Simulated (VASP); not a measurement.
# As (Cmce) in VASP: relaxation of the atoms with PBEsol+D3(BJ)

Aim: the relaxation of the atoms of As with PBEsol+D3(BJ).

Program: VASP 6.6.1. These are calculated values, not measurements. Logs are shortened: lines on timing, memory, paths and dates and some standing lists are left out, and cuts for length are marked.

## (1) The cell of the first run

It takes space group Cmce (No. 64, orthorhombic). Conventional cell: a = 3.650 Å, b = 11.000 Å, c = 4.470 Å, α = 90.00°, β = 90.00°, γ = 90.00°. Within 3.4 Å of As (site symmetry m) lie 5 As at 2.48 to 3.32 Å.

## (2) Relaxation of the atoms, PBEsol+D3(BJ)

INCAR reads:

```
ALGO = Normal
EDIFF = 1E-7
EDIFFG = -0.002
ENCUT = 450
GGA = PS
GGA_COMPAT = False
IBRION = 2
ISIF = 2
ISMEAR = 0
IVDW = 12
LASPH = True
LCHARG = False
LREAL = False
LWAVE = False
NELM = 120
NELMIN = 4
NSW = 70
PREC = Accurate
SIGMA = 0.01
```

KPOINTS reads:

```
k-points
0
Gamma
  10 10 8
```

POSCAR reads:

```
As
1.0
    1.8250000000     -5.5000000000      0.0000000000
    1.8250000000      5.5000000000      0.0000000000
    0.0000000000      0.0000000000      4.4700000000
As
4
Direct
    0.1100000000      0.8900000000      0.0600000000
    0.6100000000      0.3900000000      0.4400000000
    0.8900000000      0.1100000000      0.9400000000
    0.3900000000      0.6100000000      0.5600000000
```

Potentials or basis: VASP PAW PBE potentials, release 64 (As).

Command:

```bash
$ cat potpaw_PBE.64/As/POTCAR > POTCAR
$ mpirun -np 1 vasp_std > vasp.out
```

OUTCAR:

```text
EDIFF = 1E-7
   EDIFFG = -0.002
   ENCUT = 450
   GGA = PS
   IBRION = 2
   ISIF = 2
   ISMEAR = 0
   IVDW = 12
   LASPH = True
   LREAL = False
   NELM = 120
   NELMIN = 4
   NSW = 70
   PREC = Accurate
 IVDW          = 12

 ion  position               nearest neighbor table
   1  0.110  0.890  0.060-   3 2.48   2 2.49   2 2.49
   2  0.610  0.390  0.440-   4 2.48   1 2.49   1 2.49
   3  0.890  0.110  0.940-   1 2.48   4 2.49   4 2.49
   4  0.390  0.610  0.560-   2 2.48   3 2.49   3 2.49

  LATTYP: Found a base centered orthorhombic cell.
 ALAT       =     3.6500000000
 B/A-ratio  =     3.0136986301
 C/A-ratio  =     1.2246575342

  Lattice vectors:

 A1 = (   1.8250000000,  -5.5000000000,   0.0000000000)
 A2 = (   1.8250000000,   5.5000000000,   0.0000000000)
 A3 = (   0.0000000000,   0.0000000000,   4.4700000000)

Analysis of symmetry for initial positions (statically):
=====================================================================
 Subroutine PRICEL returns:
 Original cell was already a primitive cell.

 Routine SETGRP: Setting up the symmetry group for a
 base centered orthorhombic supercell.

 Subroutine GETGRP returns: Found  8 space group operations
 (whereof  4 operations were pure point group operations)
 out of a pool of  8 trial point group operations.

The static configuration has the point symmetry C_2h.
 The point group associated with its full space group is D_2h.

Analysis of symmetry for dynamics (positions and initial velocities):
=====================================================================
 Subroutine PRICEL returns:
 Original cell was already a primitive cell.

 Routine SETGRP: Setting up the symmetry group for a
 base centered orthorhombic supercell.

 Subroutine GETGRP returns: Found  8 space group operations
 (whereof  4 operations were pure point group operations)
 out of a pool of  8 trial point group operations.

The dynamic configuration has the point symmetry C_2h.
 The point group associated with its full space group is D_2h.

 Subroutine INISYM returns: Found  8 space group operations
 (whereof  4 operations are pure point group operations),
 and found     1 'primitive' translations

----------------------------------------------------------------------------------------

                                     Primitive cell

  volume of cell :      89.7353

  direct lattice vectors                    reciprocal lattice vectors
     1.825000000 -5.500000000  0.000000000     0.273972603 -0.090909091  0.000000000
     1.825000000  5.500000000  0.000000000     0.273972603  0.090909091  0.000000000
     0.000000000  0.000000000  4.470000000     0.000000000  0.000000000  0.223713647

  length of vectors
     5.794879205  5.794879205  4.470000000     0.288661480  0.288661480  0.223713647

  position of ions in fractional coordinates (direct lattice)
     0.110000000  0.890000000  0.060000000
     0.610000000  0.390000000  0.440000000
[... 83 lines left out ...]
   EDIFFG = -.2E-02   stopping-criterion for IOM
   NSW    =     70    number of steps for IOM
   IBRION =      2    ionic relax: 0-MD 1-quasi-New 2-CG
   NFREE  =      1    steps in history (QN), initial steepest desc. (CG)
   ISIF   =      2    stress and relaxation
   ISYM   =      2    0-nonsym 1-usesym 2-fastsym
   POTIM  = 0.5000    time-step for ionic-motion
   TEBEG  =    0.0;   TEEND  =   0.0 temperature during run
   PSTRESS=    0.0 pullay stress
   NELECT =      20.0000    total number of electrons
   NUPDOWN=      -1.0000    fix difference up-down
   EMIN   =  10.00;   EMAX   =-10.00  energy-range for DOS
   EFERMI =   0.00;   METHOD = LEGACY
   ISMEAR =     0;   SIGMA  =   0.01  broadening in eV -4-tet -1-fermi 0-gaus
   EFERMI_NEDOS =   21; number of points for ismear=-14 and -15
   IALGO  =     38    algorithm
   IMIX   =      4    mixing-type and parameters
     AMIX     =   0.40;   BMIX     =  1.00
     AMIX_MAG =   1.60;   BMIX_MAG =  1.00
  volume/ion in A,a.u.               =      22.43       151.39
  Fermi-wavevector in a.u.,A,eV,Ry     =   0.992576  1.875697 13.404559  0.985207
  Thomas-Fermi vector in A             =   2.124398
   LORBIT       =      0    0 simple, 1 ext, 2 COOP (PROOUT), +10 PAW based schemes
   GGA     = PS    functional components
   LHFCALC =     F    Hartree Fock is set to
   AEXX    =    0.0000 exact exchange contribution
   IVDW    =    12    specifies the selected vdW correction
   LEPSILON=     F    determine dielectric tensor
   LRPA    =     F    only Hartree local field effects (RPA)
 conjugate gradient relaxation of ions
 non-spin polarized calculation
 Gauss-broadening in eV      SIGMA  =   0.01
  energy-cutoff  :      450.00
  volume of cell :       89.74
 maximum number of plane-waves:      1967
   NGX = 21   NGY = 21   NGZ = 15

--------------------------------------- Ionic step        1  -------------------------------------------

 number of electron      19.9999998 magnetization

 Free energy of the ion-electron system (eV)
  ---------------------------------------------------
  ext. energy  EPLUGINS =         0.00000000
  ---------------------------------------------------
  free energy    TOTEN  =       -20.23356176 eV

  energy without entropy =      -20.23349079  energy(sigma->0) =      -20.23352628

------------------------ aborting loop because EDIFF is reached ----------------------------------------

 Edisp (eV)   -1.40451

 E8    (eV) :    -0.9013
[... 201 lines left out ...]
--------------------------------------- Ionic step        6  -------------------------------------------

 number of electron      19.9999998 magnetization

 Free energy of the ion-electron system (eV)
  ---------------------------------------------------
  ext. energy  EPLUGINS =         0.00000000
  ---------------------------------------------------
  free energy    TOTEN  =       -20.23566121 eV

  energy without entropy =      -20.23565164  energy(sigma->0) =      -20.23565643

 E-fermi :   4.7089     XC(G=0):  -9.9041

 val. band max:        4.6940651173   @ k =  -0.3000   0.3000   0.3750
 cond. band min:       4.7230061843   @ k =   0.5000   0.4000   0.0000
 fundamental gap:      0.0289410670
 Fermi energy:         4.7089316709

 k-point     1 :       0.0000    0.0000    0.0000
  band No.  band energies     occupation
      1     -10.0871      2.00000
      2      -7.3669      2.00000
      3      -4.6283      2.00000
      4      -1.4029      2.00000
      5      -1.3319      2.00000
      6       0.4028      2.00000
      7       1.6778      2.00000
      8       2.4357      2.00000
      9       2.7746      2.00000
     10       3.6440      2.00000
     11       6.5497      0.00000
     12       6.6573      0.00000
     13       7.1485      0.00000
     14       8.1419      0.00000
[... 377 lines left out ...]
      1      -8.8720      2.00000
      2      -7.2177      2.00000
      3      -5.8913      2.00000
      4      -3.0992      2.00000
      5       0.4585      2.00000
      6       0.7997      2.00000
      7       1.1828      2.00000
      8       1.8902      2.00000
      9       3.1509      2.00000
     10       3.4108      2.00000
     11       4.8935      0.00000
     12       5.3646      0.00000
     13       6.5739      0.00000
     14       7.5739      0.00000

 [... further k-points ...]

------------------------ aborting loop because EDIFF is reached ----------------------------------------

 Edisp (eV)   -1.40488

 E8    (eV) :    -0.9016
[... 27 lines left out ...]
  FREE ENERGIE OF THE ION-ELECTRON SYSTEM (eV)
  ---------------------------------------------------
  free  energy   TOTEN  =       -21.6405393158 eV

  energy  without entropy=      -21.6405297444  energy(sigma->0) =      -21.64053453

 reached required accuracy - stopping structural energy minimisation
```

OSZICAR:

```text
N       E                     dE             d eps       ncg     rms          rms(c)
DAV:   1     0.662799085461E+02    0.66280E+02   -0.73642E+03  4340   0.106E+03
DAV:   2    -0.158277178647E+02   -0.82108E+02   -0.79759E+02  5700   0.159E+02
DAV:   3    -0.202840472955E+02   -0.44563E+01   -0.44354E+01  5660   0.414E+01
[... 41 lines left out ...]
DAV:   1    -0.202356603905E+02   -0.10821E-05   -0.94484E-05  4358   0.581E-02    0.292E-03
DAV:   2    -0.202356609670E+02   -0.57650E-06   -0.58588E-06  5804   0.141E-02    0.104E-03
DAV:   3    -0.202356610650E+02   -0.98078E-07   -0.55706E-08  2706   0.167E-03    0.611E-04
DAV:   4    -0.202356611823E+02   -0.11730E-06   -0.15426E-08  2278   0.824E-04    0.190E-04
DAV:   5    -0.202356612128E+02   -0.30507E-07   -0.20496E-09  2230   0.326E-04
   6 F= -.21640539E+02 E0= -.21640535E+02  d E =-.371542E-04
```

It took 15 min on 1 thread of AMD EPYC 7R13, shared host; peak memory 0.31 GiB.

Results:

| Item | Value |
| --- | --- |
| Free energy | -21.6405 eV |
| Energy gained by relaxing | 0.6 meV/atom |
| Ionic steps | 6 |
| Pressure after relaxing | -2.7 GPa |
| Band gap on the k mesh | zero (bands 10 and 11 overlap by 0.12 eV) |
| Dispersion energy per atom | -0.351 eV |

The path:
```csv
step,energy change (eV),largest force (eV/Å),pressure (GPa)
1,0.0000,0.1338,-2.47
2,-0.0022,0.0403,-2.60
3,-0.0024,0.0169,-2.65
4,-0.0025,0.0042,-2.70
5,-0.0025,0.0033,-2.72
6,-0.0025,0.0008,-2.71
```

Final structure:
```
As
1.0
     1.82500   -5.50000    0.00000
     1.82500    5.50000    0.00000
     0.00000    0.00000    4.47000
As
4
Direct
  0.11078 0.88922 0.06078
  0.61078 0.38922 0.43922
  0.88922 0.11078 0.93922
  0.38922 0.61078 0.56078
```

Caveat: the PAW data sets were made with another functional, which shifts forces and pressure a little.

The gap in the log of VASP goes by the Fermi energy; the results here count the filled bands.